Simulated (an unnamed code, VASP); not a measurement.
Two plane-wave programs on Li2Lu

```
CELL_PARAMETERS angstrom
0.00000 3.08661 3.08661
3.08661 0.00000 3.08661
3.08661 3.08661 0.00000
ATOMIC_POSITIONS crystal
Li 0.25000 0.25000 0.25000
Li 0.75000 0.75000 0.75000
Lu 0.00000 0.00000 0.00000
```

Alike in both runs: task single point; functional PBE0; k mesh 3 × 3 × 3; occupations gaussian, width 0.0181 eV; no spin polarisation.

```csv
,VASP,unnamed code
version,VASP 6.6.1,unnamed code
potentials or method,"VASP PAW PBE potentials, release 64 (Li_sv, Lu)",PAW plane waves
plane-wave cutoff (eV),650,420
valence electrons in the cell,31,31
```

|  | VASP | unnamed code | unnamed code less VASP |
| --- | --- | --- | --- |
| pressure (GPa) | 13.9 | 14.5 | +0.60 |

The unnamed code's warnings: filled band counts differ across k points, stress exchange threshold loose, stress scf threshold loose.

The k mesh is coarse, so the values compare programs but aren't converged. Spin-orbit coupling is off throughout.
